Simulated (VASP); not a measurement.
# SrVO3 (Pm-3m) in VASP: a series of runs, part 2 of 2

VASP 6.6.1. The steps go on from the part before.

## 4. Single point, PBE, collinear spin, ferromagnetic start (10.80 Å³/atom)

This run uses another cell than the first one, of 10.80 Å³/atom.

The input, INCAR:

```
  ALGO = Normal
  EDIFF = 1E-6
  ENCUT = 520
  GGA = PE
  ISIF = 2
  ISMEAR = 0
  ISPIN = 2
  LASPH = T
  LCHARG = F
  LMAXMIX = 4
  LORBIT = 11
  LREAL = F
  LWAVE = F
  MAGMOM = 0 0.29 0 0 0
  NBANDS = 32
  NELM = 150
  PREC = Accurate
  SIGMA = 0.1
```

The input, KPOINTS:

```
k-points
0
Gamma
  10 10 10
```

The input, POSCAR:

```
SrVO3
1.0
    3.7800876941      0.0000000000      0.0000000000
    0.0000000000      3.7800876941      0.0000000000
    0.0000000000      0.0000000000      3.7800876941
Sr V O
1 1 3
Direct
    0.5000000000      0.5000000000      0.5000000000
    0.0000000000      0.0000000000      0.0000000000
    0.5000000000      0.0000000000      0.0000000000
    0.0000000000      0.5000000000      0.0000000000
    0.0000000000      0.0000000000      0.5000000000
```

Potentials or basis: VASP PAW PBE potentials, release 64 (Sr_sv, V_sv, O).

Launch:

```
$ cat potpaw_PBE.64/Sr_sv/POTCAR potpaw_PBE.64/V_sv/POTCAR potpaw_PBE.64/O/POTCAR > POTCAR
$ mpirun -np 1 vasp_std > vasp.out
```

OUTCAR:

```text
EDIFF = 1E-6
   ENCUT = 520
   GGA = PE
   ISIF = 2
   ISMEAR = 0
   ISPIN = 2
   LASPH = T
   LORBIT = 11
   LREAL = F
   NELM = 150
   PREC = Accurate

 ion  position               nearest neighbor table
   1  0.500  0.500  0.500-   3 2.67   4 2.67   5 2.67   3 2.67   4 2.67   3 2.67   5 2.67   3 2.67
                             4 2.67   5 2.67   4 2.67   5 2.67   2 3.27   2 3.27   2 3.27   2 3.27
   2  0.000  0.000  0.000-   3 1.89   4 1.89   5 1.89   5 1.89   4 1.89   3 1.89   1 3.27   1 3.27
                             1 3.27   1 3.27   1 3.27   1 3.27   1 3.27   1 3.27
   3  0.500  0.000  0.000-   2 1.89   2 1.89   1 2.67   1 2.67   1 2.67   1 2.67
   4  0.000  0.500  0.000-   2 1.89   2 1.89   1 2.67   1 2.67   1 2.67   1 2.67
   5  0.000  0.000  0.500-   2 1.89   2 1.89   1 2.67   1 2.67   1 2.67   1 2.67

  LATTYP: Found a simple cubic cell.
 ALAT       =     3.7800876941

  Lattice vectors:

 A1 = (   3.7800876941,   0.0000000000,   0.0000000000)
 A2 = (   0.0000000000,   3.7800876941,   0.0000000000)
 A3 = (   0.0000000000,   0.0000000000,   3.7800876941)

Analysis of symmetry for initial positions (statically):
=====================================================================
 Subroutine PRICEL returns:
 Original cell was already a primitive cell.

 Routine SETGRP: Setting up the symmetry group for a
 simple cubic supercell.

 Subroutine GETGRP returns: Found 48 space group operations
 (whereof 48 operations were pure point group operations)
 out of a pool of 48 trial point group operations.

The static configuration has the point symmetry O_h .

Analysis of symmetry for dynamics (positions and initial velocities):
=====================================================================
 Subroutine PRICEL returns:
 Original cell was already a primitive cell.

 Routine SETGRP: Setting up the symmetry group for a
 simple cubic supercell.

 Subroutine GETGRP returns: Found 48 space group operations
 (whereof 48 operations were pure point group operations)
 out of a pool of 48 trial point group operations.

The dynamic configuration has the point symmetry O_h .

Analysis of structural, dynamic, and magnetic symmetry:
=====================================================================
 Subroutine PRICEL returns:
 Original cell was already a primitive cell.

 Routine SETGRP: Setting up the symmetry group for a
 simple cubic supercell.

 Subroutine GETGRP returns: Found 48 space group operations
 (whereof 48 operations were pure point group operations)
 out of a pool of 48 trial point group operations.

The overall configuration has the point symmetry O_h .

 Subroutine INISYM returns: Found 48 space group operations
 (whereof 48 operations are pure point group operations),
 and found     1 'primitive' translations

----------------------------------------------------------------------------------------

                                     Primitive cell

  volume of cell :      54.0139

  direct lattice vectors                    reciprocal lattice vectors
     3.780087694  0.000000000  0.000000000     0.264544127  0.000000000  0.000000000
     0.000000000  3.780087694  0.000000000     0.000000000  0.264544127  0.000000000
     0.000000000  0.000000000  3.780087694     0.000000000  0.000000000  0.264544127

[... 91 lines left out ...]
   EDIFFG = 0.1E-04   stopping-criterion for IOM
   NSW    =      0    number of steps for IOM
   IBRION =     -1    ionic relax: 0-MD 1-quasi-New 2-CG
   NFREE  =      0    steps in history (QN), initial steepest desc. (CG)
   ISIF   =      2    stress and relaxation
   ISYM   =      2    0-nonsym 1-usesym 2-fastsym
   POTIM  = 0.5000    time-step for ionic-motion
   TEBEG  =    0.0;   TEEND  =   0.0 temperature during run
   PSTRESS=    0.0 pullay stress
   NELECT =      41.0000    total number of electrons
   NUPDOWN=      -1.0000    fix difference up-down
   EMIN   =  10.00;   EMAX   =-10.00  energy-range for DOS
   EFERMI =   0.00;   METHOD = LEGACY
   ISMEAR =     0;   SIGMA  =   0.10  broadening in eV -4-tet -1-fermi 0-gaus
   EFERMI_NEDOS =   21; number of points for ismear=-14 and -15
   IALGO  =     38    algorithm
   IMIX   =      4    mixing-type and parameters
     AMIX     =   0.40;   BMIX     =  1.00
     AMIX_MAG =   1.60;   BMIX_MAG =  1.00
  volume/ion in A,a.u.               =      10.80        72.90
  Fermi-wavevector in a.u.,A,eV,Ry     =   1.493371  2.822061 30.343108  2.230156
  Thomas-Fermi vector in A             =   2.605780
   LORBIT       =     11    0 simple, 1 ext, 2 COOP (PROOUT), +10 PAW based schemes
   GGA     = PE    functional components
   LHFCALC =     F    Hartree Fock is set to
   AEXX    =    0.0000 exact exchange contribution
   IVDW    =     0    specifies the selected vdW correction
   LEPSILON=     F    determine dielectric tensor
   LRPA    =     F    only Hartree local field effects (RPA)
 spin polarized calculation
 Gauss-broadening in eV      SIGMA  =   0.10
  energy-cutoff  :      520.00
  volume of cell :       54.01
 maximum number of plane-waves:      1472
   NGX = 15   NGY = 15   NGZ = 15

 number of electron      40.9999958 magnetization       0.2852226

 Free energy of the ion-electron system (eV)
  ---------------------------------------------------
  ext. energy  EPLUGINS =         0.00000000
  ---------------------------------------------------
  free energy    TOTEN  =       -39.12546768 eV

  energy without entropy =      -39.11756629  energy(sigma->0) =      -39.12151698

 E-fermi :   6.8661     XC(G=0): -11.8382

 val. band max:        6.8560948410   @ k =   0.2000   0.1000   0.0000
 cond. band min:       6.8708302172   @ k =   0.3000   0.2000   0.0000
 fundamental gap:      0.0147353762
 Fermi energy:         6.8661228532

 spin component 1

 k-point     1 :       0.0000    0.0000    0.0000
  band No.  band energies     occupation
      1     -59.1243      1.00000
      2     -32.9852      1.00000
      3     -32.9852      1.00000
      4     -32.9852      1.00000
      5     -27.6990      1.00000
      6     -13.2492      1.00000
[... 829 lines left out ...]
     31      14.8727      0.00000
     32      20.2656      0.00000

 [... further k-points ...]

 spin component 2

 k-point     1 :       0.0000    0.0000    0.0000
  band No.  band energies     occupation
      1     -58.8443      1.00000
      2     -32.7105      1.00000
      3     -32.7105      1.00000
      4     -32.7105      1.00000
      5     -27.6988      1.00000
      6     -13.2394      1.00000
[... 829 lines left out ...]
     31      14.8849      0.00000
     32      20.3168      0.00000

 [... further k-points ...]

------------------------ aborting loop because EDIFF is reached ----------------------------------------

  FORCE on cell =-STRESS in cart. coord.  units (eV):
  Direction    XX          YY          ZZ          XY          YZ          ZX
  --------------------------------------------------------------------------------------
  -------------------------------------------------------------------------------------
  Total        4.6888526      4.6888526      4.6888526     -0.0000000     -0.0000000      0.0000000
  in kB      139.0821943    139.0821943    139.0821943     -0.0000000     -0.0000000      0.0000000
  external PRESSURE =     139.0821943 kB  Pullay stress =       0.0000000 kB

 VOLUME and BASIS-vectors are now :
 -----------------------------------------------------------------------------
  energy-cutoff  :      520.00
  volume of cell :       54.01
      direct lattice vectors                 reciprocal lattice vectors
     3.780087694  0.000000000  0.000000000     0.264544127  0.000000000  0.000000000
     0.000000000  3.780087694  0.000000000     0.000000000  0.264544127  0.000000000
     0.000000000  0.000000000  3.780087694     0.000000000  0.000000000  0.264544127

 POSITION                                       TOTAL-FORCE (eV/Angst)
 -----------------------------------------------------------------------------------
      1.89004      1.89004      1.89004         0.000000      0.000000      0.000000
      0.00000      0.00000      0.00000         0.000000      0.000000      0.000000
      1.89004      0.00000      0.00000         0.000000      0.000000      0.000000
      0.00000      1.89004      0.00000         0.000000      0.000000      0.000000
      0.00000      0.00000      1.89004         0.000000      0.000000      0.000000
 -----------------------------------------------------------------------------------
    total drift:                                0.000000      0.000000     -0.000000

  FREE ENERGIE OF THE ION-ELECTRON SYSTEM (eV)
  ---------------------------------------------------
  free  energy   TOTEN  =       -39.1254676811 eV

  energy  without entropy=      -39.1175662885  energy(sigma->0) =      -39.12151698

 total charge

# of ion       s       p       d       tot
------------------------------------------
    1        2.002   5.813   0.242   8.058
    2        2.304   6.389   3.027  11.720
    3        1.567   3.509   0.000   5.076
    4        1.567   3.509   0.000   5.076
    5        1.567   3.509   0.000   5.076
--------------------------------------------------
tot          9.007  22.728   3.269  35.005

 magnetization (x)

# of ion       s       p       d       tot
------------------------------------------
    1       -0.000  -0.000   0.001   0.000
    2        0.002   0.002   0.261   0.265
    3       -0.000  -0.000   0.000  -0.001
    4       -0.000  -0.000   0.000  -0.001
    5       -0.000  -0.000   0.000  -0.001
--------------------------------------------------
tot          0.001   0.000   0.261   0.263
```

It took 82 s on 1 thread of AMD EPYC 9R45 (Zen 5), shared host; peak memory 0.25 GiB.

What came out:

* Free energy: -39.1255 eV
* Pressure: 13.9 GPa
* Net moment: 0.29 μB per cell
* Site moments: Sr +0.00; V +0.27; O -0.00 μB
* Valence electrons inside the program's atomic spheres: Sr 8.06; V 11.72; O 5.08

Caveat: the cell stands under pressure; a moment this small can come from the mesh or the smearing; semilocal functionals often make such compounds metallic where correlation or magnetic order opens a gap, which also shifts bond lengths. With open d or f shells a metallic result of PBE can be an artefact of self-interaction; +U or a hybrid may open a gap.

## 5. Summary

```tsv
cell	gap on the mesh (eV)	pressure (GPa)	moment (μB)
a = 3.698 Å, 5 atoms	none	32.0	0.25
a = 3.739 Å, 5 atoms	none	22.2	0.27
a = 3.780 Å, 5 atoms	none	13.9	0.29
```

Alike in all rows: task single point; level PBE; potentials or basis VASP PAW PBE potentials, release 64 (Sr_sv, V_sv, O); spin collinear, ferromagnetic start; k mesh 10 × 10 × 10; cutoff (eV) 520; smearing gaussian 0.1 eV.

Caveats: the cell stands under pressure; a moment this small can come from the mesh or the smearing; semilocal functionals often make such compounds metallic where correlation or magnetic order opens a gap, which also shifts bond lengths.

Total energies depend on the potentials used, so only differences within one code and one set of settings carry meaning.
